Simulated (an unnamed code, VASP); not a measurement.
PbSe: VASP beside the unnamed code

The input POSCAR:

```
PbSe
1.0
    0.0000000000      6.5386896052      3.0736697802
    3.0736711420      0.0000000000      3.0736697802
    3.0736711420      6.5386896052      0.0000000000
Pb Se
2 2
Direct
    0.1324252531      0.8506268962      0.1493731038
    0.8506268962      0.1324252531      0.8675747469
    0.6373131566      0.3456356941      0.6543643059
    0.3456356941      0.6373131566      0.3626868434
```

INCAR.step1

```
SYSTEM = PbSe
PREC = Accurate
ENCUT = 520
EDIFF = 1E-5
ISMEAR = 0
SIGMA = 0.01
LREAL = .FALSE.
LASPH = .TRUE.
NELM = 60
ALGO = Normal
ISIF = 2
LWAVE = .TRUE.
GGA = PE
NBANDS = 28
KPAR = 4
```

File INCAR.step2:

```
SYSTEM = PbSe
PREC = Accurate
ENCUT = 520
EDIFF = 1E-6
ISMEAR = 0
SIGMA = 0.01
LREAL = .FALSE.
LASPH = .TRUE.
NELM = 60
ALGO = Normal
ISIF = 2
LWAVE = .FALSE.
LCHARG = .TRUE.
GGA = PE
LHFCALC = .TRUE.
AEXX = 0.25
PRECFOCK = Normal
LVHAR = .TRUE.
ISTART = 1
NBANDS = 28
KPAR = 4
```

Contents of KPOINTS:

```
Automatic mesh
0
G
  4 4 4
  0 0 0
```

Input for the unnamed code:

```yaml
crystal:
  lattice:
    - [0.0, 6.5386896052, 3.0736697802]
    - [3.073671142, 0.0, 3.0736697802]
    - [3.073671142, 6.5386896052, 0.0]
  atoms:
    - { symbol: Pb, position: [0.1324252531, 0.8506268962, 0.1493731038] }
    - { symbol: Pb, position: [0.8506268962, 0.1324252531, 0.8675747469] }
    - { symbol: Se, position: [0.6373131566, 0.3456356941, 0.6543643059] }
    - { symbol: Se, position: [0.3456356941, 0.6373131566, 0.3626868434] }
kpoints:
  mp_grid: { grid: [4, 4, 4] }
  band_path:
    path:
      - [0.0, 0.0, 0.0]
      - [0.4999998892, 0.4999997785, -1.108e-07]
      - [0.7499998892, 0.4999997785, 0.2499998892]
      - [0.4999998892, -2.215e-07, -1.108e-07]
      - [0.5, 0.0, 0.5]
      - [0.7223786611, -1.971e-07, 0.2776211418]
      - [0.2776211173, -2.46e-07, -0.2776213633]
      - [0.499999877, 0.4447572733, -0.0552426036]
      - [0.9447574208, 0.4447573223, 0.4999999015]
      - [0.291667, 0.0, -0.291667]
      - [0.6779029289, -1.576e-07, 0.3220969134]
    npoints: 1
hamiltonian:
  xc: pbe0
scf:
  occupations: { method: fixed }
  n_extra_bands: 5
output:
  forces: true
  stress: true
  eigenvalues: true
```

Alike in both runs: task single point; functional PBE0; k mesh 4 × 4 × 4; no spin polarisation.

|  | VASP | unnamed code |
| --- | --- | --- |
| version | VASP 6.6.1 | unnamed code |
| potentials or method | VASP PAW PBE potentials, release 64 (Pb_d, Se) | plane waves, PAW |
| plane-wave cutoff (eV) | 520 | 420 |
| occupations | gaussian, width 0.01 eV | fixed |
| valence electrons in the cell | 40 | 60 |

VASP gave:

| Property | Result |
| --- | --- |
| gap on the k mesh at the Fermi level (eV) | 1.77 |
| pressure (GPa) | 0.5 |
| traceless stress, the component that is largest in VASP (GPa) | -0.20 |
| rms of the force components (eV/Å) | 0.091 |

Q: Which values does the unnamed code return?

A: gap on the k mesh at the Fermi level (eV): 1.75; pressure (GPa): 0.6; traceless stress, the component that is largest in VASP (GPa): -0.25; rms of the force components (eV/Å): 0.093.

Atom by atom the forces differ by 0.002 eV/Å (rms over components). VASP's potentials hold 40 valence electrons a cell and the unnamed code's 60, so a difference there can come from the potentials and not from the codes. The unnamed code's warnings: stress exchange threshold loose, stress scf threshold loose.

Spin-orbit coupling is off throughout.

How long it took:

|  | VASP | unnamed code |
| --- | --- | --- |
| wall time | not given | 6.0 min |
| run on | 4 cores (one MPI rank each) | 2 threads |
| processor | Intel Xeon Platinum 8488C (Sapphire Rapids) | Arm Neoverse V1 |
| launch command | `mpirun -np 4 vasp_std > vasp.out` | `dft run input.yaml --threads 2 --pin off --max-ram 2211MiB --backend cpu --events-out ev --progress --plain --runs-dir out` |

Each run was timed once on a shared host, so it is rough. A run may also have computed things that aren't shown. The unnamed code was a development build. These times show the scale of the cost.
